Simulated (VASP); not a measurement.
Write the native input for VASP 6.6.1 that does the following.

```
Task                   : single point
Functional             : PBE
Dispersion             : D3(BJ)
Potentials or basis    : VASP PAW PBE potentials, release 64 (Si, Cu)
Cutoff                 : 520 eV
k mesh                 : 4 × 4 × 1
Occupations            : gaussian, width 0.05 eV
Spin                   : collinear spin
Starting moments       : [0.0, 0.0, 0.0, 0.0, 0.0, 0.0, 0.0, 0.0, 0.0, 0.0, 0.0, 0.0, 0.0, 0.0, 0.0, 0.0, 1.0] μB
Dipole correction      : yes
Further INCAR settings : ALGO = Normal; EDIFF = 1e-06; NBANDS = 56; NELMDL = -8
```

The structure of CuSi16 lies in POSCAR:

```
CuSi16
1.0
    7.6666885535      0.0000000000      0.0000000000
    0.0000000000      7.6666885535      0.0000000000
    0.0000000000      0.0000000000     21.2034818118
Si Cu
16 1
Direct
    0.0000000000      0.2500000000      0.1886482624
    0.0000000000      0.7500000000      0.1886482624
    0.5000000000      0.2500000000      0.1886482624
    0.5000000000      0.7500000000      0.1886482624
    0.0000000000      0.0000000000      0.2525666263
    0.0000000000      0.5000000000      0.2525666263
    0.5000000000      0.0000000000      0.2525666263
    0.5000000000      0.5000000000      0.2525666263
    0.2500000000      0.0000000000      0.3191936750
    0.2500000000      0.5000000000      0.3191936750
    0.7500000000      0.0000000000      0.3191936750
    0.7500000000      0.5000000000      0.3191936750
    0.2500000000      0.2500000000      0.3821769407
    0.2500000000      0.7500000000      0.3821769407
    0.7500000000      0.2500000000      0.3821769407
    0.7500000000      0.7500000000      0.3821769407
    0.2500000000      0.3333333333      0.4859334850
```

One way to write it, as run:

INCAR

```
PREC     = Accurate       # precision mode
ENCUT    = 520            # plane-wave cutoff, eV
EDIFF    = 1E-6           # SCF threshold, eV
ISMEAR   = 0              # smearing method
SIGMA    = 0.05           # smearing width, eV
LREAL    = False          # projectors in reciprocal space
LASPH    = True           # aspherical terms in the spheres
NELM     = 200            # most SCF steps
ALGO     = Normal         # electronic algorithm
ISIF     = 2              # what is computed and relaxed
LWAVE    = False          # write WAVECAR
LCHARG   = False          # write CHGCAR
ISPIN    = 2              # spin polarisation
MAGMOM   = 0 0 0 0 0 0 0 0 0 0 0 0 0 0 0 0 1 # initial moments
LORBIT   = 11             # projections on sites
LMAXMIX  = 4              # l up to which the mixer works
LDIPOL   = True         
IDIPOL   = 3            
DIPOL    = 0.5 0.5 0.297
GGA      = PE             # functional
IVDW     = 12             # dispersion correction
NBANDS   = 56             # bands
GGA_COMPAT= False        
NELMDL   = -8           
KPAR     = 4
```

KPOINTS

```
regular mesh
0
Gamma
  4 4 1
```

Potentials or basis: VASP PAW PBE potentials, release 64 (Si, Cu).

Command:

```sh
$ cat potpaw_PBE.64/Si/POTCAR potpaw_PBE.64/Cu/POTCAR > POTCAR
$ mpirun -np 4 vasp_std > vasp.out
```

It gave:

```
Largest force                                         : 1.069 eV/Å
Net moment                                            : 0.19 μB per cell
Valence electrons inside the program's atomic spheres : Si 1.58, 1.67, 1.66, 1.61, 1.59 (each value once); Cu 9.83
Dispersion energy per atom                            : -0.228 eV
```

Run time: 64 min on 4 MPI ranks on AMD EPYC 9755 128-Core Processor, on a shared host, peak memory 2.2 GiB a rank.
